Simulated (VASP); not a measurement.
# Zr (P6_3/mmc) in VASP: single point with PBE

Aim: the single point of Zr with PBE.

All numbers are computed with VASP 6.6.1; they aren't measurements. Logs are shortened: lines on timing, memory, paths and dates and some standing lists are left out, and cuts for length are marked.

## Step 1: The cell of the first run

The structure is hexagonal, space group P6_3/mmc (No. 194). Conventional cell: a = 3.234 Å, b = 3.234 Å, c = 5.162 Å, α = 90.00°, β = 90.00°, γ = 120.00°. Zr (site symmetry -6m2) has 12 Zr at 3.19 to 3.23 Å within 4.2 Å.

## Step 2: Single point, PBE, collinear spin

Contents of INCAR:

```
SYSTEM = Zr
PREC = Accurate ; ENCUT = 520
EDIFF = 1E-6 ; ISMEAR = -1
SIGMA = 0.05 ; LREAL = .FALSE.
LASPH = .TRUE. ; NELM = 150
ALGO = Normal ; ISIF = 2
LWAVE = .FALSE. ; LCHARG = .TRUE.
ISPIN = 2 ; MAGMOM = 1 1
LORBIT = 11 ; LMAXMIX = 4
GGA = PE ; LELF = .TRUE.
LVHAR = .TRUE. ; NBANDS = 23
```

Contents of KPOINTS:

```
regular mesh
0
G
  18 18 10
  0 0 0
```

Contents of POSCAR:

```
Zr
1.0
    3.2340547919      0.0000000000      0.0000000000
   -1.6170273959      2.8007736070      0.0000000000
    0.0000000000      0.0000000000      5.1622106425
Zr
2
Direct
    0.3333333333      0.6666666667      0.2500000000
    0.6666666667      0.3333333333      0.7500000000
```

Potentials or basis: VASP PAW PBE potentials, release 64 (Zr_sv).

On the command line:

```
$ cat potpaw_PBE.64/Zr_sv/POTCAR > POTCAR
$ mpirun -np 1 vasp_std > vasp.out
```

OUTCAR:

```text
SYSTEM = Zr
   PREC = Accurate
   ENCUT = 520
   EDIFF = 1E-6
   ISMEAR = -1
   LREAL = .FALSE.
   LASPH = .TRUE.
   NELM = 150
   ISIF = 2
   ISPIN = 2
   LORBIT = 11
   GGA = PE

 ion  position               nearest neighbor table
   1  0.333  0.667  0.250-   2 3.19   2 3.19   2 3.19   2 3.19   2 3.19   2 3.19
   2  0.667  0.333  0.750-   1 3.19   1 3.19   1 3.19   1 3.19   1 3.19   1 3.19

  LATTYP: Found a hexagonal cell.
 ALAT       =     3.2340547919
 C/A-ratio  =     1.5962038291

  Lattice vectors:

 A1 = (   3.2340547919,   0.0000000000,   0.0000000000)
 A2 = (  -1.6170273959,   2.8007736070,   0.0000000000)
 A3 = (   0.0000000000,   0.0000000000,   5.1622106425)

Analysis of symmetry for initial positions (statically):
=====================================================================
 Subroutine PRICEL returns:
 Original cell was already a primitive cell.

 Routine SETGRP: Setting up the symmetry group for a
 hexagonal supercell.

 Subroutine GETGRP returns: Found 24 space group operations
 (whereof 12 operations were pure point group operations)
 out of a pool of 24 trial point group operations.

The static configuration has the point symmetry D_3d.
 The point group associated with its full space group is D_6h.

Analysis of symmetry for dynamics (positions and initial velocities):
=====================================================================
 Subroutine PRICEL returns:
 Original cell was already a primitive cell.

 Routine SETGRP: Setting up the symmetry group for a
 hexagonal supercell.

 Subroutine GETGRP returns: Found 24 space group operations
 (whereof 12 operations were pure point group operations)
 out of a pool of 24 trial point group operations.

The dynamic configuration has the point symmetry D_3d.
 The point group associated with its full space group is D_6h.

Analysis of structural, dynamic, and magnetic symmetry:
=====================================================================
 Subroutine PRICEL returns:
 Original cell was already a primitive cell.

 Routine SETGRP: Setting up the symmetry group for a
 hexagonal supercell.

 Subroutine GETGRP returns: Found 24 space group operations
 (whereof 12 operations were pure point group operations)
 out of a pool of 24 trial point group operations.

The overall configuration has the point symmetry D_3d.
 The point group associated with its full space group is D_6h.

 Subroutine INISYM returns: Found 24 space group operations
 (whereof 12 operations are pure point group operations),
 and found     1 'primitive' translations

----------------------------------------------------------------------------------------

                                     Primitive cell

  volume of cell :      46.7586

  direct lattice vectors                    reciprocal lattice vectors
     3.234054792  0.000000000  0.000000000     0.309209356  0.178522105  0.000000000
    -1.617027396  2.800773607  0.000000000     0.000000000  0.357044210  0.000000000
     0.000000000  0.000000000  5.162210642     0.000000000  0.000000000  0.193715458

  length of vectors
     3.234054792  3.234054792  5.162210642     0.357044210  0.357044210  0.193715458

  position of ions in fractional coordinates (direct lattice)
     0.333333333  0.666666667  0.250000000
     0.666666667  0.333333333  0.750000000

  ion indices of the primitive-cell ions
   primitive index   ion index
                 1           1
                 2           2

----------------------------------------------------------------------------------------

 KPOINTS: regular mesh

Automatic generation of k-mesh.
 Grid dimensions read from file:
 generate k-points for:   18   18   10

 Generating k-lattice:

  Cartesian coordinates                     Fractional coordinates (reciprocal lattice)
     0.017178298  0.009917895  0.000000000     0.055555556  0.000000000  0.000000000
     0.000000000  0.019835789  0.000000000     0.000000000  0.055555556  0.000000000
     0.000000000  0.000000000  0.019371546     0.000000000  0.000000000  0.100000000

  Length of vectors
     0.019835789  0.019835789  0.019371546

  Shift w.r.t. Gamma in fractional coordinates (k-lattice)
     0.000000000  0.000000000  0.000000000

 Subroutine IBZKPT returns following result:
 ===========================================

 Found    222 irreducible k-points:

 Following reciprocal coordinates:
            Coordinates               Weight
  0.000000  0.000000  0.000000      1.000000
  0.055556  0.000000  0.000000      6.000000
  0.111111  0.000000  0.000000      6.000000
  0.166667 -0.000000  0.000000      6.000000
  0.222222 -0.000000  0.000000      6.000000
  0.277778  0.000000  0.000000      6.000000
[... 16 lines left out ...]
  0.333333  0.111111  0.000000     12.000000
  0.388889  0.111111  0.000000     12.000000
 [... further k-points ...]
   k-points           NKPTS =    222   k-points in BZ     NKDIM =    222   number of bands    NBANDS=     23
   number of dos      NEDOS =    301   number of ions     NIONS =      2
   total plane-waves  NPLWV =  23040
   dimension x,y,z NGX =    24 NGY =   24 NGZ =   40
   dimension x,y,z NGXF=    48 NGYF=   48 NGZF=   80
   ions per type =               2
   NGX,Y,Z   is equivalent  to a cutoff of  12.34, 12.34, 12.88 a.u.
   NGXF,Y,Z  is equivalent  to a cutoff of  24.67, 24.67, 25.76 a.u.
 SYSTEM =  Zr
   PREC   = accura    normal or accurate (medium, high low for compatibility)
   ISTART =      0    job   : 0-new  1-cont  2-samecut
   ICHARG =      2    charge: 1-file 2-atom 10-const
   ISPIN  =      2    spin polarized calculation?
   LNONCOLLINEAR =      F non collinear calculations
   LSORBIT =      F    spin-orbit coupling
   LASPH  =      T    aspherical Exc in radial PAW
   ENCUT  =  520.0 eV  38.22 Ry    6.18 a.u.   6.01  6.01  9.60*2*pi/ulx,y,z
   NELM   =    150;   NELMIN=  2; NELMDL= -5     # of ELM steps
   EDIFF  = 0.1E-05   stopping-criterion for ELM
   LREAL  =      F    real-space projection
   EDIFFG = 0.1E-04   stopping-criterion for IOM
   NSW    =      0    number of steps for IOM
   IBRION =     -1    ionic relax: 0-MD 1-quasi-New 2-CG
   NFREE  =      0    steps in history (QN), initial steepest desc. (CG)
   ISIF   =      2    stress and relaxation
   ISYM   =      2    0-nonsym 1-usesym 2-fastsym
   POTIM  = 0.5000    time-step for ionic-motion
   TEBEG  =    0.0;   TEEND  =   0.0 temperature during run
   PSTRESS=    0.0 pullay stress
   NELECT =      24.0000    total number of electrons
   NUPDOWN=      -1.0000    fix difference up-down
   EMIN   =  10.00;   EMAX   =-10.00  energy-range for DOS
   EFERMI =   0.00;   METHOD = LEGACY
   ISMEAR =    -1;   SIGMA  =   0.05  broadening in eV -4-tet -1-fermi 0-gaus
   EFERMI_NEDOS =   21; number of points for ismear=-14 and -15
   IALGO  =     38    algorithm
   IMIX   =      4    mixing-type and parameters
     AMIX     =   0.40;   BMIX     =  1.00
     AMIX_MAG =   1.60;   BMIX_MAG =  1.00
  volume/ion in A,a.u.               =      23.38       157.77
  Fermi-wavevector in a.u.,A,eV,Ry     =   1.310765  2.476987 23.376241  1.718105
  Thomas-Fermi vector in A             =   2.441273
   LORBIT       =     11    0 simple, 1 ext, 2 COOP (PROOUT), +10 PAW based schemes
   GGA     = PE    functional components
   LHFCALC =     F    Hartree Fock is set to
   AEXX    =    0.0000 exact exchange contribution
   IVDW    =     0    specifies the selected vdW correction
   LEPSILON=     F    determine dielectric tensor
   LRPA    =     F    only Hartree local field effects (RPA)
 spin polarized calculation
  energy-cutoff  :      520.00
  volume of cell :       46.76
 maximum number of plane-waves:      1284
   NGX = 13   NGY = 13   NGZ = 19

 number of electron      24.0000000 magnetization      -0.0089309

 number of electron      24.0000000 magnetization       0.0001235

 Free energy of the ion-electron system (eV)
  ---------------------------------------------------
  ext. energy  EPLUGINS =         0.00000000
  ---------------------------------------------------
  free energy    TOTEN  =       -17.04896671 eV

  energy without entropy =      -17.03171100  energy(sigma->0) =      -17.04033886

 E-fermi :   8.9496     XC(G=0): -11.0630

 val. band max:        8.9446057019   @ k =   0.3333   0.2778   0.3000
 cond. band min:       8.9585634339   @ k =   0.0000   0.0000   0.4000
 fundamental gap:      0.0139577319
 Fermi energy:         8.9496341068

 spin component 1

 k-point     1 :       0.0000    0.0000    0.0000
  band No.  band energies     occupation
      1     -39.8985      1.00000
      2     -39.7481      1.00000
      3     -18.4121      1.00000
      4     -17.5536      1.00000
      5     -17.5536      1.00000
      6     -17.4236      1.00000
[... 15 lines left out ...]
     22      19.4469      0.00000
     23      21.0933      0.00000
[... 575 lines left out ...]
      1     -39.7651      1.00000
      2     -39.7155      1.00000
      3     -18.1984      1.00000
      4     -18.0378      1.00000
      5     -17.9882      1.00000
      6     -17.7953      1.00000
[... 15 lines left out ...]
     22      17.9604      0.00000
     23      19.3156      0.00000

 [... further k-points ...]

 spin component 2

 k-point     1 :       0.0000    0.0000    0.0000
  band No.  band energies     occupation
      1     -39.8987      1.00000
      2     -39.7483      1.00000
      3     -18.4122      1.00000
      4     -17.5536      1.00000
      5     -17.5536      1.00000
      6     -17.4237      1.00000
[... 15 lines left out ...]
     22      19.4468      0.00000
     23      21.0936      0.00000
[... 575 lines left out ...]
      1     -39.7652      1.00000
      2     -39.7157      1.00000
      3     -18.1985      1.00000
      4     -18.0378      1.00000
      5     -17.9883      1.00000
      6     -17.7953      1.00000
[... 15 lines left out ...]
     22      17.9605      0.00000
     23      19.3157      0.00000

 [... further k-points ...]

------------------------ aborting loop because EDIFF is reached ----------------------------------------

  FORCE on cell =-STRESS in cart. coord.  units (eV):
  Direction    XX          YY          ZZ          XY          YZ          ZX
  --------------------------------------------------------------------------------------
  -------------------------------------------------------------------------------------
  Total       -0.0032109     -0.0032109      0.0547416     -0.0000000      0.0000000      0.0000000
  in kB       -0.1100201     -0.1100201      1.8757159     -0.0000000      0.0000000      0.0000000
  external PRESSURE =       0.5518919 kB  Pullay stress =       0.0000000 kB

 VOLUME and BASIS-vectors are now :
 -----------------------------------------------------------------------------
  energy-cutoff  :      520.00
  volume of cell :       46.76
      direct lattice vectors                 reciprocal lattice vectors
     3.234054792  0.000000000  0.000000000     0.309209356  0.178522105  0.000000000
    -1.617027396  2.800773607  0.000000000     0.000000000  0.357044210  0.000000000
     0.000000000  0.000000000  5.162210642     0.000000000  0.000000000  0.193715458

 POSITION                                       TOTAL-FORCE (eV/Angst)
 -----------------------------------------------------------------------------------
     -0.00000      1.86718      1.29055         0.000000      0.000000      0.000000
      1.61703      0.93359      3.87166        -0.000000      0.000000      0.000000
 -----------------------------------------------------------------------------------
    total drift:                                0.000000     -0.000000      0.000000

  FREE ENERGIE OF THE ION-ELECTRON SYSTEM (eV)
  ---------------------------------------------------
  free  energy   TOTEN  =       -17.0489667145 eV

  energy  without entropy=      -17.0317109964  energy(sigma->0) =      -17.04033886

 total charge

# of ion       s       p       d       tot
------------------------------------------
    1        2.232   5.960   1.621   9.813
    2        2.232   5.960   1.621   9.813
--------------------------------------------------
tot          4.464  11.920   3.242  19.626

 magnetization (x)

# of ion       s       p       d       tot
------------------------------------------
    1       -0.000   0.000  -0.000  -0.000
    2       -0.000   0.000  -0.000  -0.000
--------------------------------------------------
tot         -0.000   0.000  -0.000  -0.000
```

Wall time 12 min (1 thread of Intel Xeon 8259CL, shared host); peak memory 0.39 GiB.

What came out:

```yaml
Free_energy: -17.0490 eV
Pressure: 0.1 GPa
Band_gap_on_the_k_mesh: zero (filled and empty bands overlap)
Net_moment: 0.00 μB per cell
Valence_electrons_inside_the_program's_atomic_spheres: Zr 9.81
```
